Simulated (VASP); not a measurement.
# SiO2 (P1) in VASP: single point with PBEsol

Aim: the single point of SiO2 with PBEsol.

Program: VASP 6.6.1. These are calculated values, not measurements. Logs are shortened: lines on timing, memory, paths and dates and some standing lists are left out, and cuts for length are marked.

**1. The cell of the first run**

The typed cell holds 72 atoms: a = 9.902 Å, b = 9.902 Å, c = 10.886 Å, α = 90.00°, β = 90.00°, γ = 120.00°.

**2. Single point, PBEsol**

INCAR

```
PREC = Accurate
ENCUT = 600
EDIFF = 1E-6
ISMEAR = -1
SIGMA = 0.05
LREAL = Auto
LASPH = T
NELM = 120
ALGO = Normal
ISIF = 2
LWAVE = F
LCHARG = T
GGA = PS
LELF = T
LVHAR = T
NBANDS = 234
GGA_COMPAT = F
```

KPOINTS

```
Automatic mesh
0
Gamma
  1 1 1
```

POSCAR

```
SiO2
1.0
    9.9016390000      0.0000000000      0.0000000000
   -4.9508190000      8.5750710000      0.0000000000
    0.0000000000      0.0000000000     10.8858800000
Si O
24 48
Direct
    0.2363590000      0.0111330000      0.1540120000
    0.2369450000      0.0120320000      0.6754360000
    0.2304250000      0.5010060000      0.1751690000
    0.2188740000      0.4800470000      0.6602490000
    0.7295810000      0.9997720000      0.1743220000
    0.7447800000      0.9968970000      0.6689050000
    0.7033660000      0.4826740000      0.1615830000
    0.7517730000      0.5154920000      0.6586340000
    0.9926520000      0.2524810000      0.3302210000
    0.9858600000      0.2295890000      0.8120690000
    0.9807560000      0.7238800000      0.3389450000
    0.9859960000      0.7197060000      0.8311070000
    0.4954700000      0.2187680000      0.3324360000
    0.5006370000      0.2239280000      0.8532420000
    0.5254140000      0.7734670000      0.3331420000
    0.5149030000      0.7467390000      0.8244030000
    0.2392250000      0.2585020000      0.9882990000
    0.2897650000      0.2747970000      0.5042370000
    0.2572840000      0.7756400000      0.9966970000
    0.2598710000      0.7668420000      0.5129920000
    0.7713370000      0.2859090000      0.0157400000
    0.7777140000      0.2748140000      0.4920670000
    0.7581160000      0.7420510000      0.9872550000
    0.7793930000      0.7814700000      0.4976900000
    0.2179170000      0.1366650000      0.0937050000
    0.2154750000      0.1426090000      0.6073790000
    0.2091040000      0.6349110000      0.1084120000
    0.2008970000      0.6157880000      0.6039640000
    0.7212120000      0.1485210000      0.1002490000
    0.7140090000      0.1445650000      0.6123230000
    0.7149790000      0.6499550000      0.1107040000
    0.7086010000      0.6381160000      0.6057260000
    0.4136460000      0.1052230000      0.2682280000
    0.3830720000      0.0789450000      0.7500820000
    0.3873640000      0.5924940000      0.2946000000
    0.3875690000      0.6034500000      0.7620650000
    0.8869620000      0.0821820000      0.2741620000
    0.8632970000      0.0737350000      0.7833390000
    0.8694430000      0.5800940000      0.2896200000
    0.8571210000      0.5699640000      0.7570500000
    0.4275070000      0.3021750000      0.4433500000
    0.4352440000      0.2901000000      0.9638980000
    0.4353780000      0.7749420000      0.4463920000
    0.4394460000      0.7895010000      0.9521710000
    0.9318620000      0.2722900000      0.4430520000
    0.9256760000      0.3095290000      0.9360640000
    0.9285470000      0.7851470000      0.4368680000
    0.9334060000      0.7835160000      0.9538000000
    0.1465300000      0.2081430000      0.3922300000
    0.1253540000      0.2199600000      0.8986700000
    0.1306970000      0.7326520000      0.3796300000
    0.1410220000      0.7125730000      0.9006090000
    0.6535720000      0.2278010000      0.3932710000
    0.6273500000      0.2244020000      0.8974940000
    0.6363640000      0.7285790000      0.3805340000
    0.6333350000      0.7188520000      0.8739780000
    0.0435250000      0.3475490000      0.2250170000
    0.0575770000      0.3779680000      0.7434090000
    0.0674900000      0.8693390000      0.2267280000
    0.0691030000      0.8529640000      0.7249330000
    0.5747750000      0.3739750000      0.2270630000
    0.5751180000      0.3716910000      0.7284950000
    0.5729570000      0.8668880000      0.2234220000
    0.5606680000      0.8783350000      0.7150840000
    0.3081030000      0.4408330000      0.0456630000
    0.2862610000      0.4495570000      0.5519710000
    0.2926830000      0.9094730000      0.0489730000
    0.2950650000      0.9365790000      0.5550250000
    0.7937600000      0.4200380000      0.0646250000
    0.7937530000      0.4023470000      0.5552070000
    0.7687060000      0.9260850000      0.0862160000
    0.8153940000      0.9347220000      0.5701480000
```

Potentials or basis: VASP PAW PBE potentials, release 64 (Si, O).

On the command line:

```sh
$ cat potpaw_PBE.64/Si/POTCAR potpaw_PBE.64/O/POTCAR > POTCAR
$ mpirun -np 1 vasp_gam > vasp.out
```

OUTCAR:

```text
PREC = Accurate
   ENCUT = 600
   EDIFF = 1E-6
   ISMEAR = -1
   LREAL = Auto
   LASPH = T
   NELM = 120
   ISIF = 2
   GGA = PS

 ion  position               nearest neighbor table
   1  0.236  0.011  0.154-  25 1.50  59 1.75  67 1.79  33 1.96  19 2.98  17 3.03  13 3.05
   2  0.237  0.012  0.675-  34 1.49  26 1.59  60 1.71  68 1.74  18 3.03  14 3.08  20 3.10
   3  0.230  0.501  0.175-  27 1.62  57 1.79  65 1.84  35 1.88   9 2.94
   4  0.219  0.480  0.660-  66 1.46  28 1.57  58 1.67  36 1.86  10 2.91  18 2.99  20 3.11
   5  0.730  1.000  0.174-  71 1.37  63 1.54  29 1.72  37 1.73  15 2.75   9 3.07
   6  0.745  0.997  0.669-  72 1.57  38 1.62  64 1.68  30 1.75  10 2.82  16 2.92  24 2.98
   7  0.703  0.483  0.162-  61 1.38  69 1.69  31 1.70  39 2.00  21 2.84  23 3.02  13 3.02
   8  0.752  0.515  0.659-  40 1.40  32 1.58  70 1.78  62 1.78  12 2.88  24 3.06  22 3.11
   9  0.993  0.252  0.330-  57 1.41  45 1.42  37 1.60  49 1.91  22 2.86   3 2.94   5 3.07
  10  0.986  0.230  0.812-  38 1.44  58 1.48  50 1.71  46 1.81   6 2.82   4 2.91  17 3.06
  11  0.981  0.724  0.339-  39 1.40  47 1.44  51 1.51  59 1.75  24 2.90
  12  0.986  0.720  0.831-  40 1.61  60 1.63  48 1.67  52 1.74   8 2.88  23 2.92  19 3.05
  13  0.495  0.219  0.332-  33 1.22  53 1.66  61 1.76  41 1.77  18 3.01   7 3.02   1 3.05  22 3.10

  14  0.501  0.224  0.853-  54 1.34  42 1.65  34 1.73  62 1.86  21 3.01   2 3.08  17 3.14
  15  0.525  0.773  0.333-  63 1.44  55 1.47  43 1.53  35 1.68   5 2.75  24 3.06
  16  0.515  0.747  0.824-  56 1.44  36 1.51  64 1.65  44 1.73   6 2.92  23 3.01
  17  0.239  0.259  0.988-  50 1.39  25 1.60  65 1.70  42 1.82   1 3.03  10 3.06  14 3.14
  18  0.290  0.275  0.504-  41 1.42  26 1.60  49 1.73  66 1.82   4 2.99  13 3.01   2 3.03
  19  0.257  0.776  0.997-  67 1.32  52 1.45  27 1.73  44 1.81   1 2.98  12 3.05
  20  0.260  0.767  0.513-  68 1.60  28 1.64  43 1.85  51 1.85   2 3.10   4 3.11
  21  0.771  0.286  0.016-  69 1.34  29 1.51  46 1.67  54 1.79   7 2.84  14 3.01
  22  0.778  0.275  0.492-  70 1.38  53 1.52  45 1.63  30 1.72   9 2.86  13 3.10   8 3.11
  23  0.758  0.742  0.987-  31 1.56  48 1.61  56 1.68  71 2.07  12 2.92  16 3.01   7 3.02
  24  0.779  0.781  0.498-  72 1.58  47 1.60  32 1.70  55 1.78  11 2.90   6 2.98  15 3.06   8 3.06

  25  0.218  0.137  0.094-   1 1.50  17 1.60
  26  0.215  0.143  0.607-   2 1.59  18 1.60
  27  0.209  0.635  0.108-   3 1.62  19 1.73
  28  0.201  0.616  0.604-   4 1.57  20 1.64
  29  0.721  0.149  0.100-  21 1.51   5 1.72
  30  0.714  0.145  0.612-  22 1.72   6 1.75
[... 40 lines left out ...]
  71  0.769  0.926  0.086-   5 1.37  23 2.07
  72  0.815  0.935  0.570-   6 1.57  24 1.58

 -----------------------------------------------------------------------------
|                                                                             |
|           W    W    AA    RRRRR   N    N  II  N    N   GGGG   !!!           |
|           W    W   A  A   R    R  NN   N  II  NN   N  G    G  !!!           |
|           W    W  A    A  R    R  N N  N  II  N N  N  G       !!!           |
|           W WW W  AAAAAA  RRRRR   N  N N  II  N  N N  G  GGG   !            |
|           WW  WW  A    A  R   R   N   NN  II  N   NN  G    G                |
|           W    W  A    A  R    R  N    N  II  N    N   GGGG   !!!           |
|                                                                             |
|     The distance between some ions is very small. Please check the          |
|     nearest-neighbor list in the OUTCAR file.                               |
[... 280 lines left out ...]
   LORBIT       =      0    0 simple, 1 ext, 2 COOP (PROOUT), +10 PAW based schemes
   GGA     = PS    functional components
   LHFCALC =     F    Hartree Fock is set to
   AEXX    =    0.0000 exact exchange contribution
   IVDW    =     0    specifies the selected vdW correction
   LEPSILON=     F    determine dielectric tensor
   LRPA    =     F    only Hartree local field effects (RPA)
 non-spin polarized calculation
  energy-cutoff  :      600.00
  volume of cell :      924.29
 maximum number of plane-waves:     15454
 NGX is ok and might be reduce to    80
   NGX = 39   NGY = 39   NGZ = 43

 number of electron     384.0000002 magnetization

 Free energy of the ion-electron system (eV)
  ---------------------------------------------------
  ext. energy  EPLUGINS =         0.00000000
  ---------------------------------------------------
  free energy    TOTEN  =      -539.97916150 eV

  energy without entropy =     -539.97916150  energy(sigma->0) =     -539.97916150

 E-fermi :   3.7478     XC(G=0):  -9.3286

 val. band max:        2.4956587319   @ k =   0.0000   0.0000   0.0000
 cond. band min:       5.5194537963   @ k =   0.0000   0.0000   0.0000
 fundamental gap:      3.0237950644
 Fermi energy:         3.7477772395

 k-point     1 :       0.0000    0.0000    0.0000
  band No.  band energies     occupation
      1     -19.7214      2.00000
      2     -19.6099      2.00000
      3     -19.3873      2.00000
      4     -19.1545      2.00000
      5     -18.9495      2.00000
      6     -18.9013      2.00000
[... 196 lines left out ...]
    203       8.1853      0.00000
    204       8.3030      0.00000
 [bands above 204 left out]

------------------------ aborting loop because EDIFF is reached ----------------------------------------

  FORCE on cell =-STRESS in cart. coord.  units (eV):
  Direction    XX          YY          ZZ          XY          YZ          ZX
  --------------------------------------------------------------------------------------
  -------------------------------------------------------------------------------------
  Total       64.9535770    134.3519900     96.3484318     -6.7271586     43.4089305     -1.3420601
  in kB      112.5914208    232.8875812    167.0116924    -11.6609490     75.2456351     -2.3263453
  external PRESSURE =     170.8302315 kB  Pullay stress =       0.0000000 kB

 VOLUME and BASIS-vectors are now :
 -----------------------------------------------------------------------------
  energy-cutoff  :      600.00
  volume of cell :      924.29
      direct lattice vectors                 reciprocal lattice vectors
     9.901639000  0.000000000  0.000000000     0.100993381  0.058308549  0.000000000
    -4.950819000  8.575071000  0.000000000     0.000000000  0.116617110  0.000000000
     0.000000000  0.000000000 10.885880000     0.000000000  0.000000000  0.091862119

 POSITION                                       TOTAL-FORCE (eV/Angst)
 -----------------------------------------------------------------------------------
      2.28522      0.09547      1.67656         2.604218     -7.239163      4.295931
      2.28658      0.10318      7.35272        -1.215957     -4.402704     -4.447308
     -0.19880      4.29616      1.90687         2.614030      1.686472     -0.413857
     -0.20941      4.11644      7.18739        -1.139547      5.180422      7.936038
      2.27436      8.57312      1.89765        -3.465601     10.440422      6.695185
      2.43909      8.54846      7.28162        -6.869353      2.089833     -0.994225
[... 64 lines left out ...]
      3.02657      7.94124      0.93854        10.645065     -9.182431    -13.823263
      3.44610      8.01531      6.20656         1.033007      0.141451     -0.617378
 -----------------------------------------------------------------------------------
    total drift:                               -0.014111      0.005022      0.026893

  FREE ENERGIE OF THE ION-ELECTRON SYSTEM (eV)
  ---------------------------------------------------
  free  energy   TOTEN  =      -539.9791614961 eV

  energy  without entropy=     -539.9791614960  energy(sigma->0) =     -539.97916150
```

Wall time 20 min (1 thread of Oxide Virtual Turin-like, shared host); peak memory 1 GiB.

What came out:

```yaml
Free_energy: -539.9792 eV
Pressure: 17.1 GPa
Largest_force: 41.397 eV/Å
Band_gap_on_the_k_mesh: 3.02 eV
```

Forces on the atoms (eV/Å):
```
Si    2.604  -7.239   4.296
Si   -1.216  -4.403  -4.447
Si    2.614   1.686  -0.414
Si   -1.140   5.180   7.936
Si   -3.466  10.440   6.695
Si   -6.869   2.090  -0.994
Si    9.114  11.700  -4.050
Si   -8.506 -11.065  -8.372
Si    9.787 -10.407   2.411
Si    0.477   4.843  11.626
Si    6.326   8.520  -5.051
Si    3.995   1.925   1.295
Si    8.115  33.025  22.338
Si  -16.351   3.160 -10.528
Si   -5.752  -7.591   2.758
Si  -11.455   3.769   0.096
Si   11.156   7.822   9.156
Si  -13.595  -0.137   0.886
Si   15.408 -18.038  -2.532
Si    1.878  -1.274  -4.684
Si    7.886 -15.123 -13.272
Si    6.223 -11.868  -1.067
Si   -4.019   4.744   1.179
Si   -1.988  -3.327  -2.064
O    -2.574   1.112  -0.309
O    -1.056  -0.196   1.617
O    -0.647   0.163  -0.112
O    -3.704   3.673  -1.167
O     0.083  -4.436   4.565
O     2.635  -1.783  -0.472
O     0.542  -4.074   1.200
O    -0.205   1.962  -2.197
O   -10.978 -32.387 -23.329
O     3.018   2.537   5.864
O    -3.242  -3.831  -4.538
O    -3.500  -6.916  -3.420
O    -3.170  -2.724  -1.107
O    -1.466  -7.824  -2.232
O    -5.814 -12.552  -7.722
O     8.133   5.183  10.442
O    11.804   0.594  -6.152
O    -2.491  -1.214  -1.851
O    -6.655   2.504   5.411
O    -1.559   0.064  -1.489
O    -6.108   2.631   8.759
O     0.077  -1.236  -1.205
O    -6.641   4.029   7.704
O    -0.411  -0.691  -2.061
O    -0.927   1.641   0.429
O    -8.279  -3.955 -10.091
O     8.104  -0.256   5.224
O    -8.053  -3.829  -8.273
O    -3.632  -1.866  -4.048
O    18.498  -0.380   8.392
O    10.963   0.065   5.706
O    12.496  -1.047   5.455
O     2.578  11.056 -10.513
O     2.132   5.080  -5.682
O     1.748   2.689  -1.943
O     0.170   1.684  -0.014
O    -6.563  -8.915   6.985
O     0.992   0.572   0.121
O    -3.188   4.799  -4.837
O     2.867   1.251   0.224
O    -2.019  -1.620   2.663
O     6.640  -6.056  -5.602
O    -7.811  22.002  11.952
O    -0.970  -0.097   1.493
O    -8.490  17.598   8.623
O    -6.232  15.599   8.782
O    10.645  -9.182 -13.823
O     1.033   0.141  -0.617
```

Stress tensor (GPa, compression positive):
```
11.26 -1.17 -0.23
-1.17 23.29  7.52
-0.23  7.52 16.70
```

Levels at points of the mesh, in eV from the valence-band top:
| k point | band 189 | band 190 | band 191 | band 192 | band 193 | band 194 | band 195 | band 196 |
| --- | --- | --- | --- | --- | --- | --- | --- | --- |
| (0.00, 0.00, 0.00) | -0.45 | -0.28 | -0.24 | 0.00 | 3.02 | 4.01 | 4.29 | 4.61 |

Caveat: the k points lie up to 0.73 Å⁻¹ apart; atoms lie so close that the PAW spheres overlap strongly, which falsifies energies and pressures; the PAW data sets were made with another functional, which shifts forces and pressure a little.
